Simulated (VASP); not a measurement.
# SiC (F222) in VASP: a series of runs

The runs below take SiC through single point, with PBE.

Everything below comes from runs of VASP 6.6.1. Logs are shortened: lines on timing, memory, paths and dates and some standing lists are left out, and cuts for length are marked.

## Step 1: The cell of the first run

Symmetry: F222, No. 22, orthorhombic system. The conventional cell has a = 4.270 Å, b = 4.292 Å, c = 4.577 Å, α = 90.00°, β = 90.00°, γ = 90.00°. Within 2.5 Å of Si (site symmetry 222) lie 4 C at 1.90 Å. Within 2.5 Å of C (site symmetry 222) lie 4 Si at 1.90 Å.

## Step 2: Single point, PBE

INCAR reads:

```
SYSTEM = SiC
PREC     = Accurate       ! precision mode
ENCUT    = 600            ! plane-wave cutoff, eV
EDIFF    = 1E-6           ! SCF threshold, eV
ISMEAR   = 0              ! smearing method
SIGMA    = 0.05           ! smearing width, eV
LREAL    = .FALSE.        ! projectors in reciprocal space
LASPH    = .TRUE.         ! aspherical terms in the spheres
NELM     = 120            ! most SCF steps
ALGO     = Normal         ! electronic algorithm
ISIF     = 2              ! what is computed and relaxed
LWAVE    = .FALSE.        ! write WAVECAR
LCHARG   = .FALSE.        ! write CHGCAR
GGA      = PE             ! functional
NBANDS   = 11             ! bands
GGA_COMPAT= .FALSE.
```

KPOINTS reads:

```
Automatic mesh
0
G
  10 10 10
  0 0 0
```

POSCAR reads:

```
SiC
1.0
    0.0000000000      2.1460615191      2.2884023342
    2.1351122257      0.0000000000      2.2884023342
    2.1351122257      2.1460615191      0.0000000000
Si C
1 1
Direct
    0.0000000000      0.0000000000      0.0000000000
    0.7500000000      0.7500000000      0.7500000000
```

Potentials or basis: VASP PAW PBE potentials, release 64 (Si, C).

Run with:

```console
$ cat potpaw_PBE.64/Si/POTCAR potpaw_PBE.64/C/POTCAR > POTCAR
$ mpirun -np 1 vasp_std > vasp.out
```

OUTCAR:

```text
SYSTEM = SiC
   PREC = Accurate
   ENCUT = 600
   EDIFF = 1E-6
   ISMEAR = 0
   LREAL = .FALSE.
   LASPH = .TRUE.
   NELM = 120
   ISIF = 2
   GGA = PE

 ion  position               nearest neighbor table
   1  0.000  0.000  0.000-   2 1.90   2 1.90   2 1.90   2 1.90
   2  0.750  0.750  0.750-   1 1.90   1 1.90   1 1.90   1 1.90

  LATTYP: Found a face centered orthorhombic cell.
 ALAT       =     4.2702244514
 B/A-ratio  =     1.0051282051
 C/A-ratio  =     1.0717948718

  Lattice vectors:

 A1 = (   0.0000000000,   2.1460615191,   2.2884023342)
 A2 = (   2.1351122257,   0.0000000000,   2.2884023342)
 A3 = (   2.1351122257,   2.1460615191,   0.0000000000)

Analysis of symmetry for initial positions (statically):
=====================================================================
 Subroutine PRICEL returns:
 Original cell was already a primitive cell.

 Routine SETGRP: Setting up the symmetry group for a
 face centered orthorhombic supercell.

 Subroutine GETGRP returns: Found  4 space group operations
 (whereof  4 operations were pure point group operations)
 out of a pool of  8 trial point group operations.

The static configuration has the point symmetry D_2 .

Analysis of symmetry for dynamics (positions and initial velocities):
=====================================================================
 Subroutine PRICEL returns:
 Original cell was already a primitive cell.

 Routine SETGRP: Setting up the symmetry group for a
 face centered orthorhombic supercell.

 Subroutine GETGRP returns: Found  4 space group operations
 (whereof  4 operations were pure point group operations)
 out of a pool of  8 trial point group operations.

The dynamic configuration has the point symmetry D_2 .

 Subroutine INISYM returns: Found  4 space group operations
 (whereof  4 operations are pure point group operations),
 and found     1 'primitive' translations

----------------------------------------------------------------------------------------

                                     Primitive cell

  volume of cell :      20.9713

  direct lattice vectors                    reciprocal lattice vectors
     0.000000000  2.146061519  2.288402334    -0.234179728  0.232984933  0.218493048
     2.135112226  0.000000000  2.288402334     0.234179728 -0.232984933  0.218493048
     2.135112226  2.146061519  0.000000000     0.234179728  0.232984933 -0.218493048

  length of vectors
     3.137254419  3.129774666  3.027256887     0.396057238  0.396057238  0.396057238

  position of ions in fractional coordinates (direct lattice)
     0.000000000  0.000000000  0.000000000
     0.750000000  0.750000000  0.750000000

  ion indices of the primitive-cell ions
   primitive index   ion index
                 1           1
                 2           2

----------------------------------------------------------------------------------------

 KPOINTS: Automatic mesh

Automatic generation of k-mesh.
 Grid dimensions read from file:
 generate k-points for:   10   10   10

 Generating k-lattice:

  Cartesian coordinates                     Fractional coordinates (reciprocal lattice)
    -0.023417973  0.023298493  0.021849305     0.100000000 -0.000000000 -0.000000000
     0.023417973 -0.023298493  0.021849305     0.000000000  0.100000000  0.000000000
     0.023417973  0.023298493 -0.021849305     0.000000000  0.000000000  0.100000000

  Length of vectors
     0.039605724  0.039605724  0.039605724

  Shift w.r.t. Gamma in fractional coordinates (k-lattice)
     0.000000000  0.000000000  0.000000000

 Subroutine IBZKPT returns following result:
 ===========================================

 Found    171 irreducible k-points:

 Following reciprocal coordinates:
            Coordinates               Weight
  0.000000  0.000000  0.000000      1.000000
  0.100000 -0.000000 -0.000000      8.000000
  0.200000 -0.000000 -0.000000      8.000000
  0.300000  0.000000 -0.000000      8.000000
  0.400000 -0.000000  0.000000      8.000000
  0.500000  0.000000 -0.000000      4.000000
[... 16 lines left out ...]
  0.300000  0.300000  0.000000      2.000000
  0.400000  0.300000  0.000000      8.000000
 [... further k-points ...]
   k-points           NKPTS =    171   k-points in BZ     NKDIM =    171   number of bands    NBANDS=     11
   number of dos      NEDOS =    301   number of ions     NIONS =      2
   total plane-waves  NPLWV =  18816
   dimension x,y,z NGX =    28 NGY =   28 NGZ =   24
   dimension x,y,z NGXF=    56 NGYF=   56 NGZF=   48
   ions per type =               1   1
   NGX,Y,Z   is equivalent  to a cutoff of  14.84, 14.87, 13.18 a.u.
   NGXF,Y,Z  is equivalent  to a cutoff of  29.67, 29.75, 26.36 a.u.
 SYSTEM =  SiC
   PREC   = accura    normal or accurate (medium, high low for compatibility)
   ISTART =      0    job   : 0-new  1-cont  2-samecut
   ICHARG =      2    charge: 1-file 2-atom 10-const
   ISPIN  =      1    spin polarized calculation?
   LNONCOLLINEAR =      F non collinear calculations
   LSORBIT =      F    spin-orbit coupling
   LASPH  =      T    aspherical Exc in radial PAW
   ENCUT  =  600.0 eV  44.10 Ry    6.64 a.u.   6.27  6.25  6.05*2*pi/ulx,y,z
   NELM   =    120;   NELMIN=  2; NELMDL= -5     # of ELM steps
   EDIFF  = 0.1E-05   stopping-criterion for ELM
   LREAL  =      F    real-space projection
   EDIFFG = 0.1E-04   stopping-criterion for IOM
   NSW    =      0    number of steps for IOM
   IBRION =     -1    ionic relax: 0-MD 1-quasi-New 2-CG
   NFREE  =      0    steps in history (QN), initial steepest desc. (CG)
   ISIF   =      2    stress and relaxation
   ISYM   =      2    0-nonsym 1-usesym 2-fastsym
   POTIM  = 0.5000    time-step for ionic-motion
   TEBEG  =    0.0;   TEEND  =   0.0 temperature during run
   PSTRESS=    0.0 pullay stress
   NELECT =       8.0000    total number of electrons
   NUPDOWN=      -1.0000    fix difference up-down
   EMIN   =  10.00;   EMAX   =-10.00  energy-range for DOS
   EFERMI =   0.00;   METHOD = LEGACY
   ISMEAR =     0;   SIGMA  =   0.05  broadening in eV -4-tet -1-fermi 0-gaus
   EFERMI_NEDOS =   21; number of points for ismear=-14 and -15
   IALGO  =     38    algorithm
   IMIX   =      4    mixing-type and parameters
     AMIX     =   0.40;   BMIX     =  1.00
     AMIX_MAG =   1.60;   BMIX_MAG =  1.00
  volume/ion in A,a.u.               =      10.49        70.76
  Fermi-wavevector in a.u.,A,eV,Ry     =   1.187307  2.243685 19.180109  1.409698
  Thomas-Fermi vector in A             =   2.323461
   LORBIT       =      0    0 simple, 1 ext, 2 COOP (PROOUT), +10 PAW based schemes
   GGA     = PE    functional components
   LHFCALC =     F    Hartree Fock is set to
   AEXX    =    0.0000 exact exchange contribution
   IVDW    =     0    specifies the selected vdW correction
   LEPSILON=     F    determine dielectric tensor
   LRPA    =     F    only Hartree local field effects (RPA)
 non-spin polarized calculation
 Gauss-broadening in eV      SIGMA  =   0.05
  energy-cutoff  :      600.00
  volume of cell :       20.97
 maximum number of plane-waves:       717
 NGX is ok and might be reduce to    28
   NGX = 13   NGY = 13   NGZ = 13

 number of electron       8.0000000 magnetization

 Free energy of the ion-electron system (eV)
  ---------------------------------------------------
  ext. energy  EPLUGINS =         0.00000000
  ---------------------------------------------------
  free energy    TOTEN  =       -15.00733454 eV

  energy without entropy =      -15.00733454  energy(sigma->0) =      -15.00733454

 E-fermi :   8.4393     XC(G=0): -11.3029

 val. band max:        8.1560088981   @ k =   0.0000   0.0000   0.0000
 cond. band min:       9.1382150880   @ k =   0.0000   0.5000   0.5000
 fundamental gap:      0.9822061899
 Fermi energy:         8.4393338019

 k-point     1 :       0.0000    0.0000    0.0000
  band No.  band energies     occupation
      1      -7.3348      2.00000
      2       7.6382      2.00000
      3       8.1287      2.00000
      4       8.1560      2.00000
      5      13.9974      0.00000
      6      15.1332      0.00000
      7      15.1499      0.00000
      8      15.2964      0.00000
      9      21.2432      0.00000
     10      23.4149      0.00000
     11      23.5606      0.00000

 k-point     2 :       0.1000   -0.0000   -0.0000
  band No.  band energies     occupation
      1      -7.1410      2.00000
      2       6.9126      2.00000
      3       7.6967      2.00000
      4       8.0387      2.00000
      5      14.2713      0.00000
      6      15.2092      0.00000
      7      15.4047      0.00000
      8      15.6737      0.00000
      9      20.5153      0.00000
     10      22.2859      0.00000
     11      24.1216      0.00000

 k-point     3 :       0.2000   -0.0000   -0.0000
  band No.  band energies     occupation
      1      -6.5683      2.00000
      2       4.8554      2.00000
      3       7.2700      2.00000
      4       7.8009      2.00000
      5      13.8963      0.00000
      6      15.6371      0.00000
      7      15.9110      0.00000
      8      16.6845      0.00000
      9      20.3168      0.00000
     10      21.2656      0.00000
     11      23.5119      0.00000

 k-point     4 :       0.3000    0.0000   -0.0000
  band No.  band energies     occupation
      1      -5.6526      2.00000
      2       2.5687      2.00000
      3       6.8707      2.00000
      4       7.5598      2.00000
      5      13.3646      0.00000
      6      15.4843      0.00000
      7      16.0376      0.00000
      8      17.6605      0.00000
      9      21.4513      0.00000
     10      21.6142      0.00000
     11      23.2977      0.00000
[... 239 lines left out ...]
 k-point    22 :      -0.2000    0.2000    0.0000
  band No.  band energies     occupation
      1      -5.2716      2.00000
      2       3.0322      2.00000
      3       4.4255      2.00000
      4       7.7205      2.00000
      5      14.8075      0.00000
      6      15.8174      0.00000
      7      16.4619      0.00000
      8      16.5751      0.00000
      9      19.6467      0.00000
     10      23.5962      0.00000
     11      25.6027      0.00000

 k-point    23 :       0.3000    0.3000    0.0000
  band No.  band energies     occupation
      1      -5.2612      2.00000
      2       3.1193      2.00000
      3       6.0265      2.00000
      4       6.0382      2.00000
      5      11.2689      0.00000
      6      14.0829      0.00000
      7      19.3624      0.00000
      8      19.4579      0.00000
      9      19.4795      0.00000
     10      25.6984      0.00000
     11      29.2524      0.00000

 k-point    24 :       0.4000    0.3000    0.0000
  band No.  band energies     occupation
      1      -4.4465      2.00000
      2       1.9902      2.00000
      3       5.0836      2.00000
      4       5.8081      2.00000
      5      11.1349      0.00000
      6      14.2252      0.00000
      7      19.1658      0.00000
      8      19.9615      0.00000
      9      21.1885      0.00000
     10      26.3020      0.00000
     11      28.7366      0.00000

 [... further k-points ...]
[... 5 lines left out ...]
  --------------------------------------------------------------------------------------
  -------------------------------------------------------------------------------------
  Total        0.8982100      0.7726804     -1.7274631      0.0000000      0.0000000      0.0000000
  in kB       68.6219765     59.0316881   -131.9757393      0.0000000      0.0000000      0.0000000
  external PRESSURE =      -1.4406916 kB  Pullay stress =       0.0000000 kB

 VOLUME and BASIS-vectors are now :
 -----------------------------------------------------------------------------
  energy-cutoff  :      600.00
  volume of cell :       20.97
      direct lattice vectors                 reciprocal lattice vectors
     0.000000000  2.146061519  2.288402334    -0.234179728  0.232984933  0.218493048
     2.135112226  0.000000000  2.288402334     0.234179728 -0.232984933  0.218493048
     2.135112226  2.146061519  0.000000000     0.234179728  0.232984933 -0.218493048

 POSITION                                       TOTAL-FORCE (eV/Angst)
 -----------------------------------------------------------------------------------
      0.00000      0.00000      0.00000         0.000000     -0.000000      0.000000
      3.20267      3.21909      3.43260         0.000000      0.000000     -0.000000
 -----------------------------------------------------------------------------------
    total drift:                                0.000000      0.000000      0.000000

  FREE ENERGIE OF THE ION-ELECTRON SYSTEM (eV)
  ---------------------------------------------------
  free  energy   TOTEN  =       -15.0073345397 eV

  energy  without entropy=      -15.0073345397  energy(sigma->0) =      -15.00733454
```

It took 70 s on 1 thread of Intel Xeon 8259CL, shared host; peak memory 0.18 GiB.

What came out:

* Free energy: -15.0073 eV
* Pressure: -0.1 GPa
* Band gap on the k mesh: 0.98 eV (least direct gap 4.46 eV)

Levels at points of the mesh, in eV from the valence-band top:
```
           k point  band 1  band 2  band 3  band 4  band 5  band 6  band 7  band 8  band 9
(0.00, 0.00, 0.00)  -15.49   -0.52   -0.03    0.00    5.84    6.98    6.99    7.14   13.09
(0.50, 0.00, 0.00)  -11.96   -8.65   -1.66   -0.82    4.70    6.94    7.49    9.84   15.56
(0.50, 0.50, 0.00)  -10.86   -8.49   -2.86   -2.86    1.61    4.85   13.68   13.77   13.92
(0.50, 0.00, 0.50)  -10.38   -7.69   -3.60   -3.47    1.03    3.75   12.48   14.52   14.60
(0.00, 0.50, 0.50)  -10.34   -7.63   -3.65   -3.53    0.98    3.66   12.54   14.52   14.61
```

Caveat: the cell differs from its parent crystal (strain +e along x and -e along y -0.0350, strain +e along z and -e/2 along x and y -0.0200); the stress differs along the axes, from -13 to 7 GPa.

[end of part 1 of 2]
